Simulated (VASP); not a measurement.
# KF in VASP: a series of runs, part 2 of 2

VASP 6.6.1. Earlier steps stand in the parts before.

## (4) Single point, PBE (last atom moved by 0.04 Å along z, cell strained by -1.0% along z)

Input file INCAR:

```
  GGA = PE
  ISMEAR = 0
  SIGMA = 0.03
  LWAVE = F
  LCHARG = F
  ISIF = 2
  PREC = Accurate
  LASPH = T
  LREAL = F
  ALGO = Normal
  EDIFF = 1E-6
  NELM = 120
  GGA_COMPAT = F
  ENCUT = 1000
  EFERMI = MIDGAP
  NBANDS = 28
```

Input file KPOINTS:

```
Automatic mesh
0
Gamma
  14 14 14
  0 0 0
```

Input file POSCAR:

```
KF
1.0
    0.0000000000      2.6718500000      2.6451315000
    2.6718500000      0.0000000000      2.6451315000
    2.6718500000      2.6718500000      0.0000000000
K F
1 1
Direct
    0.0000000000      0.0000000000      0.0000000000
    0.5074854500      0.5074854500      0.4925145500
```

Potentials or basis: VASP PAW PBE potentials, release 64 (K_sv, F).

Started as:

```bash
> cat potpaw_PBE.64/K_sv/POTCAR potpaw_PBE.64/F/POTCAR > POTCAR
> mpirun -np 1 vasp_std > vasp.out
```

OUTCAR:

```text
GGA = PE
   ISMEAR = 0
   ISIF = 2
   PREC = Accurate
   LASPH = T
   LREAL = F
   EDIFF = 1E-6
   NELM = 120
   ENCUT = 1000
   EFERMI = MIDGAP

 ion  position               nearest neighbor table
   1  0.000  0.000  0.000-   2 2.61   2 2.67   2 2.67   2 2.67   2 2.67   2 2.68
   2  0.507  0.507  0.493-   1 2.61   1 2.67   1 2.67   1 2.67   1 2.67   1 2.68

  LATTYP: Found a body centered tetragonal cell.
 ALAT       =     3.7785665066
 C/A-ratio  =     1.4000714267

  Lattice vectors:

 A1 = (   0.0000000000,  -2.6718500000,  -2.6451315000)
 A2 = (   0.0000000000,   2.6718500000,  -2.6451315000)
 A3 = (   2.6718500000,   0.0000000000,   2.6451315000)

Analysis of symmetry for initial positions (statically):
=====================================================================
 Subroutine PRICEL returns:
 Original cell was already a primitive cell.

 Routine SETGRP: Setting up the symmetry group for a
 body centered tetragonal supercell.

 Subroutine GETGRP returns: Found  8 space group operations
 (whereof  8 operations were pure point group operations)
 out of a pool of 16 trial point group operations.

The static configuration has the point symmetry C_4v.

Analysis of symmetry for dynamics (positions and initial velocities):
=====================================================================
 Subroutine PRICEL returns:
 Original cell was already a primitive cell.

 Routine SETGRP: Setting up the symmetry group for a
 body centered tetragonal supercell.

 Subroutine GETGRP returns: Found  8 space group operations
 (whereof  8 operations were pure point group operations)
 out of a pool of 16 trial point group operations.

The dynamic configuration has the point symmetry C_4v.

 Subroutine INISYM returns: Found  8 space group operations
 (whereof  8 operations are pure point group operations),
 and found     1 'primitive' translations
[... 113 lines left out ...]
   EFERMI_NEDOS =   21; number of points for ismear=-14 and -15
   IALGO  =     38    algorithm
   IMIX   =      4    mixing-type and parameters
     AMIX     =   0.40;   BMIX     =  1.00
     AMIX_MAG =   1.60;   BMIX_MAG =  1.00
  volume/ion in A,a.u.               =      18.88       127.43
  Fermi-wavevector in a.u.,A,eV,Ry     =   1.229554  2.323521 20.569337  1.511804
  Thomas-Fermi vector in A             =   2.364437
   LORBIT       =      0    0 simple, 1 ext, 2 COOP (PROOUT), +10 PAW based schemes
   GGA     = PE    functional components
   LHFCALC =     F    Hartree Fock is set to
   AEXX    =    0.0000 exact exchange contribution
   IVDW    =     0    specifies the selected vdW correction
   LEPSILON=     F    determine dielectric tensor
   LRPA    =     F    only Hartree local field effects (RPA)

   CSHIFT  =0.1000    complex shift for real part using Kramers Kronig

   OMEGAMAX=  -1.0    maximum frequency
 non-spin polarized calculation
 Gauss-broadening in eV      SIGMA  =   0.03
  energy-cutoff  :     1000.00
  volume of cell :       37.77
 maximum number of plane-waves:      2730
   NGX = 19   NGY = 19   NGZ = 19

 number of electron      16.0000001 magnetization

 Free energy of the ion-electron system (eV)
  ---------------------------------------------------
  ext. energy  EPLUGINS =         0.00000000
  ---------------------------------------------------
  free energy    TOTEN  =        -8.28907235 eV

  energy without entropy =       -8.28907235  energy(sigma->0) =       -8.28907235

 E-fermi :   0.3331     XC(G=0):  -8.4483

 val. band max:       -2.7729581158   @ k =   0.0000   0.0000   0.0000
 cond. band min:       3.4392409545   @ k =   0.0000   0.0000   0.0000
 fundamental gap:      6.2121990703
 Fermi energy:         0.3331414193

 k-point     1 :       0.0000    0.0000    0.0000
  band No.  band energies     occupation
      1     -28.8869      2.00000
      2     -21.4439      2.00000
      3     -12.1312      2.00000
      4     -12.1312      2.00000
      5     -12.1290      2.00000
      6      -2.7896      2.00000
[... 541 lines left out ...]
     19      21.1491      0.00000
     20      22.4483      0.00000

 [... further k-points ...]

 [bands above 20 left out]

------------------------ aborting loop because EDIFF is reached ----------------------------------------

  FORCE on cell =-STRESS in cart. coord.  units (eV):
  Direction    XX          YY          ZZ          XY          YZ          ZX
  --------------------------------------------------------------------------------------
  -------------------------------------------------------------------------------------
  Total        0.4073537      0.4073537      0.5812262      0.0000000     -0.0000000      0.0000000
  in kB       17.2814780     17.2814780     24.6578009      0.0000000     -0.0000000      0.0000000
  external PRESSURE =      19.7402523 kB  Pullay stress =       0.0000000 kB

 VOLUME and BASIS-vectors are now :
 -----------------------------------------------------------------------------
  energy-cutoff  :     1000.00
  volume of cell :       37.77
      direct lattice vectors                 reciprocal lattice vectors
     0.000000000  2.671850000  2.645131500    -0.187136254  0.187136254  0.189026519
     2.671850000  0.000000000  2.645131500     0.187136254 -0.187136254  0.189026519
     2.671850000  2.671850000  0.000000000     0.187136254  0.187136254 -0.189026519

 POSITION                                       TOTAL-FORCE (eV/Angst)
 -----------------------------------------------------------------------------------
      0.00000      0.00000      0.00000         0.000000      0.000000      0.077605
      2.67185      2.67185      2.68473         0.000000      0.000000     -0.077605
 -----------------------------------------------------------------------------------
    total drift:                               -0.000000     -0.000000     -0.000117

  FREE ENERGIE OF THE ION-ELECTRON SYSTEM (eV)
  ---------------------------------------------------
  free  energy   TOTEN  =        -8.2890723542 eV

  energy  without entropy=       -8.2890723542  energy(sigma->0) =       -8.28907235
```

Wall time 10 min (1 thread of Intel Xeon Platinum 8488C (Sapphire Rapids), shared host); peak memory 0.63 GiB.

What came out:

```yaml
Free_energy: -8.2891 eV
Pressure: 2.0 GPa
Largest_force: 0.078 eV/Å
Band_gap_on_the_k_mesh: 6.21 eV
```

Forces on the atoms (eV/Å):
```
K    0.000  0.000  0.078
F    0.000  0.000 -0.078
```

Stress tensor (GPa, compression positive):
```
1.73 0.00 0.00
0.00 1.73 0.00
0.00 0.00 2.47
```

Levels at points of the mesh, in eV from the valence-band top:
```tsv
k point	band 6	band 7	band 8	band 9	band 10	band 11
(0.00, 0.00, 0.00)	-0.02	-0.02	0.00	6.21	10.69	10.69
(0.50, 0.00, 0.00)	-0.81	-0.37	-0.36	9.10	10.67	12.08
(0.50, 0.50, 0.00)	-0.20	-0.07	-0.07	8.18	10.36	11.95
(0.50, 0.00, 0.50)	-0.23	-0.07	-0.05	8.22	10.35	11.85
```

Caveat: the cell differs from its parent crystal (last atom moved by 0.04 Å along z, cell strained by -1.0% along z). A k mesh can miss the band edges.

## (5) Relaxation of the atoms, PBE

This run uses another cell than the first one, of 19.46 Å³/atom.

Input file INCAR:

```
ALGO = Normal ; EDIFF = 1E-6
EDIFFG = -0.01 ; ENCUT = 520
GGA = PE ; IBRION = 2
ISIF = 2 ; ISMEAR = -1
LASPH = True ; LCHARG = False
LREAL = False ; LWAVE = False
NELM = 80 ; NSW = 60
PREC = Accurate ; SIGMA = 0.05
```

Input file KPOINTS:

```
k-points
0
Gamma
  9 9 9
```

Input file POSCAR:

```
KF
1.0
    0.0000000000      2.6718500000      2.6718500000
    2.7252870000      0.0000000000      2.6718500000
    2.7252870000      2.6718500000      0.0000000000
K F
1 1
Direct
    0.0000000000      0.0000000000      0.0000000000
    0.5000000000      0.5000000000      0.5000000000
```

Started as:

```bash
> cat potpaw_PBE.64/K_sv/POTCAR potpaw_PBE.64/F/POTCAR > POTCAR
> mpirun -np 1 vasp_std > vasp.out
```

It took 16 s on 1 thread of AMD EPYC 9R45 (Zen 5), shared host; peak memory 0.15 GiB.

Results (log left out):

* Free energy: -8.2945 eV
* Pressure after relaxing: 0.8 GPa
* Band gap on the k mesh: 6.05 eV

Stress tensor (GPa, compression positive):
```
0.11 0.00 0.00
0.00 1.13 0.00
0.00 0.00 1.13
```

Final structure:
```
K F
1.0
     0.00000    2.67185    2.67185
     2.72529    0.00000    2.67185
     2.72529    2.67185    0.00000
K F
1 1
Direct
  0.00000 0.00000 0.00000
  0.50000 0.50000 0.50000
```

Levels at points of the mesh, in eV from the valence-band top:
```tsv
k point	band 6	band 7	band 8	band 9	band 10	band 11
(0.00, 0.00, 0.00)	-0.03	0.00	0.00	6.05	10.54	10.65
```

A k mesh can miss the band edges.

## (6) Summary

```csv
task,level,cell,k mesh,cutoff (eV),smearing,dipole correction,grid for exact exchange (PRECFOCK),share of exact exchange,screening parameter,tolerance level,gap on the mesh (eV),pressure (GPa)
single point,HSE06,"a = 3.779 Å, angles 60.0°, 2 atoms, atomic positions A",6 × 6 × 6,520,fermi-dirac 0.05 eV,no,Normal,0.25,0.2079 1/Å,-,8.16,0.6
single point,PBE0,"a = 3.779 Å, angles 60.0°, 2 atoms, atomic positions A",6 × 6 × 6,520,fermi-dirac 0.05 eV,no,Normal,0.25,-,-,8.94,0.5
single point,PBE,"a = 3.760, b = 3.760, c = 3.779 Å, angles 59.8, 59.8, 60.3°, 2 atoms, atomic positions B",14 × 14 × 14,1000,gaussian 0.03 eV,-,-,-,-,tight,6.21,2.0
relaxation of the atoms,PBE,"atoms relaxed from a = 3.779, b = 3.817, c = 3.817 Å, angles 59.3, 60.3, 60.3°, 2 atoms, atomic positions A",9 × 9 × 9,520,fermi-dirac 0.05 eV,no,-,-,-,-,6.05,0.8
```

Alike in all rows: potentials or basis VASP PAW PBE potentials, release 64 (K_sv, F); no spin polarisation.

Caveats: the PAW data sets were made with another functional, which shifts forces and pressure a little (at least some runs).

Total energies depend on the potentials used, so only differences within one code and one set of settings carry meaning.
